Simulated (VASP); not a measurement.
Wanted: the native input for a VASP 6.6.1 run.

| Item | Value |
| --- | --- |
| Task | single point |
| Functional | PBEsol |
| Potentials or basis | VASP PAW PBE potentials, release 64 (Na_pv, I) |
| Cutoff | 400 eV |
| k mesh | 2 × 1 × 1 |
| Occupations | gaussian, width 0.01 eV |
| Spin | no spin polarisation |
| Dipole correction | no |
| Further INCAR settings | ALGO = Normal; EDIFF = 1e-06; NBANDS = 38 |

The structure of NaI lies in POSCAR:

```
NaI
1.0
    4.6222093100      0.0000000000      0.0000000000
    0.0000000000      8.5394032000      0.0000000000
    0.0000000000      0.0000000000      7.7983840000
Na I
4 4
Direct
    0.2459724179      0.2426911988      0.2704730878
    0.7693338318      0.2602175993      0.7248005484
    0.2921749989      0.7496659720      0.2881181537
    0.7194568175      0.7460411285      0.7388262748
    0.2422112295      0.0013237459      0.7394103701
    0.7512134928     -0.0113899060      0.2485552135
    0.2467761461      0.5079801127      0.7458649125
    0.7549192964      0.5023368612      0.2621444392
```

These files were run (other wordings do the same):

INCAR

```
SYSTEM = NaI
PREC     = Accurate       ! precision mode
ENCUT    = 400            ! plane-wave cutoff, eV
EDIFF    = 1E-6           ! SCF threshold, eV
ISMEAR   = 0              ! smearing method
SIGMA    = 0.01           ! smearing width, eV
LREAL    = .False.        ! projectors in reciprocal space
LASPH    = .True.         ! aspherical terms in the spheres
NELM     = 120            ! most SCF steps
ALGO     = Normal         ! electronic algorithm
ISIF     = 2              ! what is computed and relaxed
LWAVE    = .False.        ! write WAVECAR
LCHARG   = .False.        ! write CHGCAR
GGA      = PS             ! functional
NBANDS   = 38             ! bands
GGA_COMPAT= .False.
```

KPOINTS

```
regular mesh
0
Gamma
  2 1 1
  0 0 0
```

Potentials or basis: VASP PAW PBE potentials, release 64 (Na_pv, I).

Command:

```console
$ cat potpaw_PBE.64/Na_pv/POTCAR potpaw_PBE.64/I/POTCAR > POTCAR
$ mpirun -np 1 vasp_std > vasp.out
```

Results of the run:

- Pressure: 0.6 GPa
- Largest force: 0.324 eV/Å
- Band gap on the k mesh: 2.57 eV

Caveat: the k points lie up to 0.81 Å⁻¹ apart; the PAW data sets were made with another functional, which shifts forces and pressure a little; spin-orbit coupling is left out, which moves the levels of the heavy elements.

It took 25 s on 1 thread of Intel(R) Xeon(R) Platinum 8259CL CPU @ 2.50GHz (Skylake/Cascade Lake), with other jobs on the host, peak memory 0.26 GiB.
